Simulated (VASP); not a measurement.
# ZnTe2O3 (P6/mmm) in VASP: relaxation of cell and atoms with PBE

Aim: the relaxation of cell and atoms of ZnTe2O3 with PBE.

Everything below comes from runs of VASP 6.6.1. Logs are shortened: lines on timing, memory, paths and dates and some standing lists are left out, and cuts for length are marked.

## Step 1: The cell of the first run

Symmetry: P6/mmm, No. 191, hexagonal system. Conventional cell: a = 5.685 Å, b = 5.685 Å, c = 3.400 Å, α = 90.00°, β = 90.00°, γ = 120.00°. Within 4.3 Å of Zn (site symmetry 6/mmm) lie 6 Te at 3.28 Å and 12 O at 3.31 Å and 2 Zn at 3.40 Å. Within 3.1 Å of Te (site symmetry -6m2) lie 6 O at 2.36 Å. O (site symmetry mmm) has 4 Te at 2.36 Å and 4 O at 2.84 Å within 3.1 Å.

The cell was generated, and may not be a known phase.

## Step 2: Relaxation of cell and atoms, PBE

File INCAR:

```
SYSTEM = ZnTe2O3
PREC = Accurate
ENCUT = 600
EDIFF = 1E-6
ISMEAR = 0
SIGMA = 0.1
LREAL = .FALSE.
LASPH = .TRUE.
NELM = 100
ALGO = Normal
ISIF = 3
LWAVE = .FALSE.
LCHARG = .FALSE.
GGA = PE
IBRION = 2
NSW = 100
EDIFFG = -0.01
```

File KPOINTS:

```
regular mesh
0
G
  12 12 12
  0 0 0
```

File POSCAR:

```
ZnTe2O3
1.0
    5.6849621582      0.0000000000      0.0000000000
   -2.8424810791      4.9233216486      0.0000000000
    0.0000000000      0.0000000000      3.3996786776
Zn Te O
1 2 3
Direct
    0.0000000000      0.0000000000      0.0000000000
    0.3333333333      0.6666666667      0.0000000000
    0.6666666667      0.3333333333      0.0000000000
    0.5000000000      0.0000000000      0.5000000000
    0.5000000000      0.5000000000      0.5000000000
    0.0000000000      0.5000000000      0.5000000000
```

Potentials or basis: VASP PAW PBE potentials, release 64 (Zn, Te, O).

Launch:

```
$ cat potpaw_PBE.64/Zn/POTCAR potpaw_PBE.64/Te/POTCAR potpaw_PBE.64/O/POTCAR > POTCAR
$ mpirun -np 1 vasp_std > vasp.out
```

OUTCAR:

```text
SYSTEM = ZnTe2O3
   PREC = Accurate
   ENCUT = 600
   EDIFF = 1E-6
   ISMEAR = 0
   LREAL = .FALSE.
   LASPH = .TRUE.
   NELM = 100
   ISIF = 3
   GGA = PE
   IBRION = 2
   NSW = 100
   EDIFFG = -0.01

 ion  position               nearest neighbor table
   1  0.000  0.000  0.000-   2 3.28   3 3.28   3 3.28   2 3.28   3 3.28   2 3.28
   2  0.333  0.667  0.000-   6 2.36   6 2.36   4 2.36   4 2.36   5 2.36   5 2.36   3 3.28   1 3.28
                             3 3.28   1 3.28   1 3.28   3 3.28
   3  0.667  0.333  0.000-   6 2.36   6 2.36   4 2.36   4 2.36   5 2.36   5 2.36   2 3.28   1 3.28
                             2 3.28   1 3.28   1 3.28   2 3.28
   4  0.500  0.000  0.500-   2 2.36   3 2.36   2 2.36   3 2.36
   5  0.500  0.500  0.500-   2 2.36   3 2.36   2 2.36   3 2.36
   6  0.000  0.500  0.500-   2 2.36   3 2.36   2 2.36   3 2.36

  LATTYP: Found a hexagonal cell.
 ALAT       =     5.6849621582
 C/A-ratio  =     0.5980125431

  Lattice vectors:

 A1 = (   5.6849621582,   0.0000000000,   0.0000000000)
 A2 = (  -2.8424810791,   4.9233216486,   0.0000000000)
 A3 = (   0.0000000000,   0.0000000000,   3.3996786776)

Analysis of symmetry for initial positions (statically):
=====================================================================
 Subroutine PRICEL returns:
 Original cell was already a primitive cell.

 Routine SETGRP: Setting up the symmetry group for a
 hexagonal supercell.

 Subroutine GETGRP returns: Found 24 space group operations
 (whereof 24 operations were pure point group operations)
 out of a pool of 24 trial point group operations.

The static configuration has the point symmetry D_6h.

Analysis of symmetry for dynamics (positions and initial velocities):
=====================================================================
 Subroutine PRICEL returns:
 Original cell was already a primitive cell.

 Routine SETGRP: Setting up the symmetry group for a
 hexagonal supercell.

 Subroutine GETGRP returns: Found 24 space group operations
 (whereof 24 operations were pure point group operations)
 out of a pool of 24 trial point group operations.

The dynamic configuration has the point symmetry D_6h.

 Subroutine INISYM returns: Found 24 space group operations
 (whereof 24 operations are pure point group operations),
 and found     1 'primitive' translations

----------------------------------------------------------------------------------------

                                     Primitive cell

  volume of cell :      95.1533

  direct lattice vectors                    reciprocal lattice vectors
     5.684962158  0.000000000  0.000000000     0.175902666  0.101557452  0.000000000
    -2.842481079  4.923321649  0.000000000     0.000000000  0.203114903  0.000000000
     0.000000000  0.000000000  3.399678678     0.000000000  0.000000000  0.294145446

  length of vectors
     5.684962158  5.684962158  3.399678678     0.203114903  0.203114903  0.294145446

  position of ions in fractional coordinates (direct lattice)
     0.000000000  0.000000000  0.000000000
     0.333333333  0.666666667  0.000000000
     0.666666667  0.333333333  0.000000000
     0.500000000  0.000000000  0.500000000
     0.500000000  0.500000000  0.500000000
     1.000000000  0.500000000  0.500000000

  ion indices of the primitive-cell ions
   primitive index   ion index
                 1           1
                 2           2
                 3           3
                 4           4
                 5           5
                 6           6

----------------------------------------------------------------------------------------

 KPOINTS: regular mesh

Automatic generation of k-mesh.
 Grid dimensions read from file:
 generate k-points for:   12   12   12

 Generating k-lattice:

  Cartesian coordinates                     Fractional coordinates (reciprocal lattice)
     0.014658556  0.008463121  0.000000000     0.083333333 -0.000000000  0.000000000
     0.000000000  0.016926242  0.000000000     0.000000000  0.083333333  0.000000000
     0.000000000  0.000000000  0.024512120     0.000000000  0.000000000  0.083333333

  Length of vectors
     0.016926242  0.016926242  0.024512120

  Shift w.r.t. Gamma in fractional coordinates (k-lattice)
     0.000000000  0.000000000  0.000000000

 Subroutine IBZKPT returns following result:
 ===========================================

 Found    133 irreducible k-points:

 Following reciprocal coordinates:
            Coordinates               Weight
  0.000000  0.000000  0.000000      1.000000
  0.083333 -0.000000  0.000000      6.000000
  0.166667 -0.000000  0.000000      6.000000
  0.250000  0.000000  0.000000      6.000000
  0.333333 -0.000000  0.000000      6.000000
  0.416667 -0.000000  0.000000      6.000000
[... 16 lines left out ...]
  0.250000  0.000000  0.083333     12.000000
  0.333333 -0.000000  0.083333     12.000000
 [... further k-points ...]
   k-points           NKPTS =    133   k-points in BZ     NKDIM =    133   number of bands    NBANDS=     25
   number of dos      NEDOS =    301   number of ions     NIONS =      6
   total plane-waves  NPLWV =  64512
   dimension x,y,z NGX =    48 NGY =   48 NGZ =   28
   dimension x,y,z NGXF=    96 NGYF=   96 NGZF=   56
   ions per type =               1   2   3
   NGX,Y,Z   is equivalent  to a cutoff of  14.04, 14.04, 13.69 a.u.
   NGXF,Y,Z  is equivalent  to a cutoff of  28.07, 28.07, 27.38 a.u.
 SYSTEM =  ZnTe2O3
   PREC   = accura    normal or accurate (medium, high low for compatibility)
   ISTART =      0    job   : 0-new  1-cont  2-samecut
   ICHARG =      2    charge: 1-file 2-atom 10-const
   ISPIN  =      1    spin polarized calculation?
   LNONCOLLINEAR =      F non collinear calculations
   LSORBIT =      F    spin-orbit coupling
   LASPH  =      T    aspherical Exc in radial PAW
   ENCUT  =  600.0 eV  44.10 Ry    6.64 a.u.  11.35 11.35  6.79*2*pi/ulx,y,z
   NELM   =    100;   NELMIN=  2; NELMDL= -5     # of ELM steps
   EDIFF  = 0.1E-05   stopping-criterion for ELM
   LREAL  =      F    real-space projection
   EDIFFG = -.1E-01   stopping-criterion for IOM
   NSW    =    100    number of steps for IOM
   IBRION =      2    ionic relax: 0-MD 1-quasi-New 2-CG
   NFREE  =      1    steps in history (QN), initial steepest desc. (CG)
   ISIF   =      3    stress and relaxation
   ISYM   =      2    0-nonsym 1-usesym 2-fastsym
   POTIM  = 0.5000    time-step for ionic-motion
   TEBEG  =    0.0;   TEEND  =   0.0 temperature during run
   PSTRESS=    0.0 pullay stress
   NELECT =      42.0000    total number of electrons
   NUPDOWN=      -1.0000    fix difference up-down
   EMIN   =  10.00;   EMAX   =-10.00  energy-range for DOS
   EFERMI =   0.00;   METHOD = LEGACY
   ISMEAR =     0;   SIGMA  =   0.10  broadening in eV -4-tet -1-fermi 0-gaus
   EFERMI_NEDOS =   21; number of points for ismear=-14 and -15
   IALGO  =     38    algorithm
   IMIX   =      4    mixing-type and parameters
     AMIX     =   0.40;   BMIX     =  1.00
     AMIX_MAG =   1.60;   BMIX_MAG =  1.00
  volume/ion in A,a.u.               =      15.86       107.02
  Fermi-wavevector in a.u.,A,eV,Ry     =   1.246474  2.355495 21.139352  1.553699
  Thomas-Fermi vector in A             =   2.380650
   LORBIT       =      0    0 simple, 1 ext, 2 COOP (PROOUT), +10 PAW based schemes
   GGA     = PE    functional components
   LHFCALC =     F    Hartree Fock is set to
   AEXX    =    0.0000 exact exchange contribution
   IVDW    =     0    specifies the selected vdW correction
   LEPSILON=     F    determine dielectric tensor
   LRPA    =     F    only Hartree local field effects (RPA)
 conjugate gradient relaxation of ions
 non-spin polarized calculation
 Gauss-broadening in eV      SIGMA  =   0.10
  energy-cutoff  :      600.00
  volume of cell :       95.15
 maximum number of plane-waves:      3205
 NGX is ok and might be reduce to    48

--------------------------------------- Ionic step        1  -------------------------------------------

 number of electron      41.9999998 magnetization

 Free energy of the ion-electron system (eV)
  ---------------------------------------------------
  ext. energy  EPLUGINS =         0.00000000
  ---------------------------------------------------
  free energy    TOTEN  =       -22.69841885 eV

  energy without entropy =      -22.68727224  energy(sigma->0) =      -22.69284554

------------------------ aborting loop because EDIFF is reached ----------------------------------------

  FORCE on cell =-STRESS in cart. coord.  units (eV):
  Direction    XX          YY          ZZ          XY          YZ          ZX
  --------------------------------------------------------------------------------------
  -------------------------------------------------------------------------------------
  Total       -0.0417700     -0.0417700     -0.9178107      0.0000000      0.0000000      0.0000000
  in kB       -0.7033181     -0.7033181    -15.4539684      0.0000000      0.0000000      0.0000000
  external PRESSURE =      -5.6202015 kB  Pullay stress =       0.0000000 kB
[... 145 lines left out ...]
  energy  without entropy=      -22.6897441806  energy(sigma->0) =      -22.69532780

--------------------------------------- Ionic step        5  -------------------------------------------

 number of electron      41.9999998 magnetization

 Free energy of the ion-electron system (eV)
  ---------------------------------------------------
  ext. energy  EPLUGINS =         0.00000000
  ---------------------------------------------------
  free energy    TOTEN  =       -22.70099819 eV

  energy without entropy =      -22.68980277  energy(sigma->0) =      -22.69540048

 E-fermi :   6.2962     XC(G=0): -10.5528

 val. band max:        6.2951617102   @ k =   0.1667  -0.0000   0.3333
 cond. band min:       6.2981252708   @ k =   0.0833  -0.0000   0.5000
 fundamental gap:      0.0029635606
 Fermi energy:         6.2962051894

 k-point     1 :       0.0000    0.0000    0.0000
  band No.  band energies     occupation
      1     -13.7738      2.00000
      2     -12.0713      2.00000
      3     -12.0713      2.00000
      4      -6.5510      2.00000
      5      -3.7260      2.00000
      6      -0.2564      2.00000
[... 661 lines left out ...]
     24       8.5206      0.00000
     25       8.8640      0.00000

 [... further k-points ...]

------------------------ aborting loop because EDIFF is reached ----------------------------------------

  FORCE on cell =-STRESS in cart. coord.  units (eV):
  Direction    XX          YY          ZZ          XY          YZ          ZX
  --------------------------------------------------------------------------------------
  -------------------------------------------------------------------------------------
  Total        0.0008423      0.0008423      0.0049437      0.0000000     -0.0000000      0.0000000
  in kB        0.0142036      0.0142036      0.0833650      0.0000000     -0.0000000      0.0000000
  external PRESSURE =       0.0372574 kB  Pullay stress =       0.0000000 kB
[... 21 lines left out ...]
  FREE ENERGIE OF THE ION-ELECTRON SYSTEM (eV)
  ---------------------------------------------------
  free  energy   TOTEN  =       -22.7009981898 eV

  energy  without entropy=      -22.6898027652  energy(sigma->0) =      -22.69540048

 reached required accuracy - stopping structural energy minimisation
```

Wall time 31 min (1 thread of Intel Xeon 8259CL, shared host); peak memory 0.54 GiB.

What came out:

```yaml
Free_energy: -22.7010 eV
Relaxed_volume: 15.84 Å³/atom
Relaxed_cell: a = 5.697 Å, b = 5.697 Å, c = 3.380 Å, α = 90.00°, β = 90.00°, γ = 120.00°
Space_group_after_relaxing_to_0.1_Å: P6/mmm (No. 191)
Energy_gained_by_relaxing: 0.4 meV/atom
Ionic_steps: 5
Pressure_after_relaxing: 0.0 GPa
Band_gap_on_the_k_mesh: zero (bands 21 and 22 overlap by 2.38 eV)
```

Step by step:
| step | energy change (eV) | largest force (eV/Å) | pressure (GPa) | volume (Å³) |
| --- | --- | --- | --- | --- |
| 1 | 0.0000 | 0.0000 | -0.56 | 95.15 |
| 2 | -0.0015 | 0.0000 | 0.59 | 94.39 |
| 3 | -0.0022 | 0.0000 | 0.18 | 94.66 |
| 4 | -0.0025 | 0.0000 | 0.09 | 94.84 |
| 5 | -0.0026 | 0.0000 | 0.00 | 95.01 |

Final structure:
```cif
data_structure
_symmetry_space_group_name_H-M 'P 1'
_symmetry_Int_Tables_number 1
_cell_length_a 5.6974
_cell_length_b 5.6974
_cell_length_c 3.3798
_cell_angle_alpha 90.000
_cell_angle_beta 90.000
_cell_angle_gamma 120.000
_cell_volume 95.01
loop_
_atom_site_label
_atom_site_type_symbol
_atom_site_fract_x
_atom_site_fract_y
_atom_site_fract_z
_atom_site_occupancy
Zn1 Zn 0.00000 0.00000 0.00000 1
Te1 Te 0.33333 0.66667 0.00000 1
Te2 Te 0.66667 0.33333 0.00000 1
O1 O 0.50000 0.00000 0.50000 1
O2 O 0.50000 0.50000 0.50000 1
O3 O 0.00000 0.50000 0.50000 1
```

Levels at points of the mesh, in eV from the Fermi level:
```csv
k point,band 19,band 20,band 21,band 22,band 23,band 24
"(0.00, 0.00, 0.00)",-2.08,-2.03,-2.03,-1.57,0.94,1.65
"(0.50, 0.00, 0.00)",-2.39,-1.31,-1.24,1.38,1.51,2.56
"(0.00, 0.00, 0.50)",-1.53,-1.53,-0.74,-0.52,-0.31,1.91
"(0.50, 0.00, 0.50)",-2.21,-1.58,0.27,0.75,1.70,2.25
```

Caveat: spin-orbit coupling is left out, which moves the levels of the heavy elements.
